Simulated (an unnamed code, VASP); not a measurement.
# SnH2 in VASP and in the unnamed code

INCAR

```
SYSTEM = SnH2
PREC     = Accurate       ! precision mode
ENCUT    = 600            ! plane-wave cutoff, eV
EDIFF    = 1E-6           ! SCF threshold, eV
ISMEAR   = 0              ! smearing method
SIGMA    = 0.1            ! smearing width, eV
LREAL    = .FALSE.        ! projectors in reciprocal space
LASPH    = .TRUE.         ! aspherical terms in the spheres
NELM     = 100            ! most SCF steps
ALGO     = Normal         ! electronic algorithm
ISIF     = 3              ! what is computed and relaxed
LWAVE    = .FALSE.        ! write WAVECAR
LCHARG   = .FALSE.        ! write CHGCAR
GGA      = PE             ! functional
IBRION   = 2              ! ionic algorithm
NSW      = 90             ! ionic steps
EDIFFG   = -0.04          ! ionic threshold
```

Contents of KPOINTS:

```
Automatic mesh
0
G
  4 4 4
  0 0 0
```

POSCAR

```
SnH2
1.0
    0.0000000000      4.3001640200      4.3001640200
    4.3001640200      0.0000000000      4.3001640200
    4.3001640200      4.3001640200      0.0000000000
Sn H
3 6
Direct
    0.0000000000      0.0000000000      0.0000000000
    0.7500000000      0.7500000000      0.7500000000
    0.2500000000      0.2500000000      0.2500000000
    0.5000000000      0.0000000000      0.0000000000
    0.0000000000      0.5000000000      0.0000000000
    0.0000000000      0.0000000000      0.5000000000
    0.0000000000      0.5000000000      0.5000000000
    0.5000000000      0.0000000000      0.5000000000
    0.5000000000      0.5000000000      0.0000000000
```

Input for the unnamed code:

```yaml
crystal:
  lattice:
    - [0.0, 4.30016402, 4.30016402]
    - [4.30016402, 0.0, 4.30016402]
    - [4.30016402, 4.30016402, 0.0]
  atoms:
    - { symbol: Sn, position: [0.0, 0.0, 0.0] }
    - { symbol: Sn, position: [0.75, 0.75, 0.75] }
    - { symbol: Sn, position: [0.25, 0.25, 0.25] }
    - { symbol: H, position: [0.5, 0.0, 0.0] }
    - { symbol: H, position: [0.0, 0.5, 0.0] }
    - { symbol: H, position: [0.0, 0.0, 0.5] }
    - { symbol: H, position: [0.0, 0.5, 0.5] }
    - { symbol: H, position: [0.5, 0.0, 0.5] }
    - { symbol: H, position: [0.5, 0.5, 0.0] }
basis:
  ecutwfc: 420
kpoints:
  mp_grid: { grid: [4, 4, 4] }
hamiltonian:
  xc: pbe
scf:
  occupations: { method: gaussian, width: 0.1 }
  lower_state_search: "off"
output:
  forces: true
  stress: true
  eigenvalues: true
relax:
  adjacent_minimum: "off"
  f_tol: 0.04
  max_steps: 70
  cell: { stress_tol: 0.4 }
```

Alike in both runs: task relaxation of cell and atoms; functional PBE; k mesh 4 × 4 × 4; occupations gaussian, width 0.1 eV; no spin polarisation.

|  | VASP | unnamed code |
| --- | --- | --- |
| version | VASP 6.6.1 | unnamed code |
| potentials or method | VASP PAW PBE potentials, release 64 (Sn_d, H) | scalar-relativistic, plane waves, PAW |
| plane-wave cutoff (eV) | 600 | 420 |
| valence electrons in the cell | 48 | 48 |

The unnamed code gave:

| Property | Result |
| --- | --- |
| gap on the k mesh at the Fermi level, each at its own relaxed structure (eV) | none |
| relaxed volume (Å³/atom) | 15.42 |
| relaxed length of the cell vector where the two differ most in proportion (Å) | 5.811 |

Problem. Which values does VASP return?

Solution. gap on the k mesh at the Fermi level, each at its own relaxed structure (eV): none; relaxed volume (Å³/atom): 15.48; relaxed length of the cell vector where the two differ most in proportion (Å): 5.819.

A gap of «none» marks a metal or a gap that the smearing closes.

Cost of the runs:

|  | VASP | unnamed code |
| --- | --- | --- |
| wall time | not given | 13 s |
| run on | 1 core | 1 thread |
| processor | virtual AMD Turin | Intel Xeon Platinum 8259CL (Skylake/Cascade Lake) |
| launch command | `mpirun -np 1 vasp_std > vasp.out` | `dft run input.yaml --threads 1 --pin off --max-ram 2048MiB --backend cpu --events-out ev --progress --plain --runs-dir out` |

Each time is that of a single run on a host shared with other jobs, which can slow it. The unnamed code's time covers its whole relaxation, of 4 steps. The unnamed code was a development build.
